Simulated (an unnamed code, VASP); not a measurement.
## CuSb in VASP and in the unnamed code

POSCAR

```
CuSb
1.0
   -0.0565188354      2.8763814479      2.8810784345
    2.8301685420     -0.0427536989      2.8673132980
    2.8285386905      2.8609864600     -0.0411238474
Cu Sb
1 1
Direct
    0.0005208479     -0.0155246547      0.0112308790
    0.2494791521      0.2655246547      0.2387691210
```

INCAR.step1

```
ALGO = Normal
EDIFF = 1E-5
ENCUT = 660
GGA = PE
GGA_COMPAT = False
ISMEAR = 0
LASPH = True
LCHARG = False
LREAL = False
LWAVE = True
NBANDS = 15
NELM = 120
PREC = Accurate
SIGMA = 0.05
```

The input INCAR.step2:

```
ALGO = Normal
EDIFF = 1E-6
ENCUT = 660
GGA_COMPAT = False
ISIF = 2
ISMEAR = 0
ISTART = 1
LASPH = True
LCHARG = False
LMIXTAU = True
LREAL = False
LWAVE = False
METAGGA = R2SCAN
NBANDS = 15
NELM = 120
PREC = Accurate
SIGMA = 0.05
```

Contents of KPOINTS:

```
k-points
0
Gamma
  10 10 10
```

Input for the unnamed code:

```yaml
crystal:
  lattice:
    - [-0.0565188354, 2.8763814479, 2.8810784345]
    - [2.830168542, -0.0427536989, 2.867313298]
    - [2.8285386905, 2.86098646, -0.0411238474]
  atoms:
    - { symbol: Cu, position: [0.0005208479, -0.0155246547, 0.011230879] }
    - { symbol: Sb, position: [0.2494791521, 0.2655246547, 0.238769121] }
basis:
  ecutwfc: 500
  ecutrho_ratio: 4
kpoints:
  mp_grid: { grid: [10, 10, 10] }
hamiltonian:
  xc: r2scan
scf:
  occupations: { method: gaussian, width: 0.05 }
output:
  forces: true
  stress: true
  eigenvalues: true
```

Change from the starting cell: all atoms moved at random (sigma 0.1 Å), cell strained at random (1 %).

Alike in both runs: task single point; functional r2SCAN; k mesh 10 × 10 × 10; occupations gaussian, width 0.05 eV; no spin polarisation.

|  | VASP | unnamed code |
| --- | --- | --- |
| version | VASP 6.6.1 | unnamed code |
| potentials or method | VASP PAW PBE potentials, release 64 (Cu, Sb) | scalar-relativistic, plane waves, PAW |
| plane-wave cutoff (eV) | 660 | 500 |
| valence electrons in the cell | 16 | 34 |

VASP gave:

```
gap on the k mesh at the Fermi level (eV)                     : none
pressure (GPa)                                                : 1.8
traceless stress, the component that is largest in VASP (GPa) : 3.29
rms of the force components (eV/Å)                            : 0.474
```

Question: What did the unnamed code give for the same quantities?

Answer: gap on the k mesh at the Fermi level (eV): none; pressure (GPa): 1.8; traceless stress, the component that is largest in VASP (GPa): 3.30; rms of the force components (eV/Å): 0.479.

VASP's potentials were made for PBE, not for r2SCAN. Atom by atom the forces differ by 0.005 eV/Å (rms over components). A gap of «none» marks a metal or a gap that the smearing closes. VASP's potentials hold 16 valence electrons a cell and the unnamed code's 34, so a difference there can come from the potentials and not from the codes.

Neither program's run includes spin-orbit coupling.

How long it took:

- unnamed code: 60 s of wall time on 2 threads of an Arm Neoverse V2, started by `dft run input.yaml --threads 2 --pin off --max-ram 2662MiB --backend cpu --events-out ev --progress --plain --runs-dir out`.

Each time is that of a single run on a host shared with other jobs, which can slow it. A time includes anything else that the run computed. The unnamed code was a development build.
